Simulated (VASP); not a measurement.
Set up this calculation in VASP 6.6.1, as the native input.

| Item | Value |
| --- | --- |
| Task | relaxation of cell and atoms |
| Functional | PBEsol |
| Potentials or basis | VASP PAW PBE potentials, release 64 (In_d, Ga_d, N) |
| Cutoff | 600 eV |
| k mesh | 6 × 6 × 6 |
| Occupations | gaussian, width 0.02 eV |
| Spin | no spin polarisation |
| Target pressure | 4 GPa |
| Dipole correction | no |
| Further INCAR settings | ALGO = Normal; EDIFF = 1e-07; IBRION = 2; EDIFFG = -0.008; NSW = 70; ISIF = 3 |

The structure of InGa2N3 lies in POSCAR:

```
InGa2N3
1.0
    4.9158565445     -2.8353207291      0.0000000000
    4.9158565445      2.8353207291      0.0000000000
    0.0000000000      0.0000000000      5.2947685697
In Ga N
2 4 6
Direct
    0.3251726725      0.6748273275      0.9896733630
    0.6748273275      0.3251726725      0.4896733630
    0.0069782485      0.3339158013      0.9926534811
    0.6660841987      0.9930217515      0.9926534811
    0.9930217515      0.6660841987      0.4926534811
    0.3339158013      0.0069782485      0.4926534811
    0.0265943902      0.3336217374      0.3589330737
    0.6663782626      0.9734056098      0.3589330737
    0.9734056098      0.6663782626      0.8589330737
    0.3336217374      0.0265943902      0.8589330737
    0.3078313853      0.6921686147      0.3951545273
    0.6921686147      0.3078313853      0.8951545273
```

The input as run:

INCAR

```
  ALGO = Normal
  EDIFF = 1E-7
  EDIFFG = -0.008
  ENCUT = 600
  GGA = PS
  GGA_COMPAT = F
  IBRION = 2
  ISIF = 3
  ISMEAR = 0
  KPAR = 4
  LASPH = T
  LCHARG = F
  LREAL = F
  LWAVE = F
  NELM = 120
  NELMIN = 4
  NSW = 70
  PREC = Accurate
  PSTRESS = 40.0
  SIGMA = 0.02
```

KPOINTS

```
k-points
0
Gamma
  6 6 6
```

Potentials or basis: VASP PAW PBE potentials, release 64 (In_d, Ga_d, N).

Launch:

```console
$ cat potpaw_PBE.64/In_d/POTCAR potpaw_PBE.64/Ga_d/POTCAR potpaw_PBE.64/N/POTCAR > POTCAR
$ mpirun -np 4 vasp_std > vasp.out
```

Results of the run:

* Relaxed volume: 12.29 Å³/atom
* Relaxed cell: a = 5.674 Å, b = 5.674 Å, c = 5.293 Å, α = 90.00°, β = 90.00°, γ = 59.95°
* Space group after relaxing (to 0.1 Å): Cmc2_1 (No. 36)
* Energy change on relaxing (the run minimises the enthalpy): +0.1 meV/atom
* Ionic steps: 4
* Pressure after relaxing: 4.0 GPa
* Largest force after relaxing: 0.005 eV/Å
* Band gap on the k mesh: 1.12 eV

Caveat: the cell is relaxed towards a set pressure, so the run minimises the enthalpy, not the energy; the PAW data sets were made with another functional, which shifts forces and pressure a little; spin-orbit coupling is left out, which moves the levels of the heavy elements.

It took 8.1 min on 4 MPI ranks on Intel(R) Xeon(R) Platinum 8259CL CPU @ 2.50GHz (Skylake/Cascade Lake), on a shared host, peak memory 0.65 GiB a rank.
